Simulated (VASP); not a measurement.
Set up this calculation in VASP 6.6.1, as the native input.

- Task: single point
- Functional: PBE
- Potentials or basis: VASP PAW PBE potentials, release 64 (Zn, In_d, O)
- Cutoff: 520 eV
- k mesh: 6 × 4 × 4
- Occupations: gaussian, width 0.2 eV
- Spin: no spin polarisation
- Dipole correction: no
- Further INCAR settings: ALGO = Normal; EDIFF = 1e-06; NBANDS = 53

The structure of Zn2InO lies in POSCAR:

```
Zn2InO
1.0
   -0.0014651359     -3.2190893028     -0.0009187669
   -6.3901171872     -0.0030040065     -0.0073361393
   -0.0070037907     -0.0021560102     -6.8503398967
Zn In O
4 2 2
Direct
    0.0000338586      0.7496681711      0.1769698811
    0.0001075954      0.2495245122      0.1768847951
    0.4999755045      0.9998302294      0.8238659045
    0.5000966224      0.5001768762      0.8240562664
    0.4999891180      0.7502834172      0.4994906610
    0.5000127365      0.2505415888      0.4995548456
    0.9998126676      0.9999511394      0.9995085432
   -0.0000281030      0.5000240657      0.9996691032
```

The input as run:

INCAR

```
ALGO = Normal
EDIFF = 1E-6
ENCUT = 520
GGA = PE
ISIF = 2
ISMEAR = 0
LASPH = True
LCHARG = False
LREAL = False
LWAVE = False
NBANDS = 53
NELM = 100
PREC = Accurate
SIGMA = 0.2
```

KPOINTS

```
k-points
0
Gamma
  6 4 4
```

Potentials or basis: VASP PAW PBE potentials, release 64 (Zn, In_d, O).

Command:

```bash
$ cat potpaw_PBE.64/Zn/POTCAR potpaw_PBE.64/In_d/POTCAR potpaw_PBE.64/O/POTCAR > POTCAR
$ mpirun -np 1 vasp_std > vasp.out
```

It gave:

The pressure is 0.4 GPa. The largest force is 0.071 eV/Å and the band gap on the k mesh is zero (band 43 reaches 5.62 eV, above the bottom of band 44 at 3.19 eV).

Caveat: spin-orbit coupling is left out, which moves the levels of the heavy elements.

Run time: 9.4 min on 1 thread of Oxide Virtual Turin-like Processor, on a shared host, peak memory 0.4 GiB.
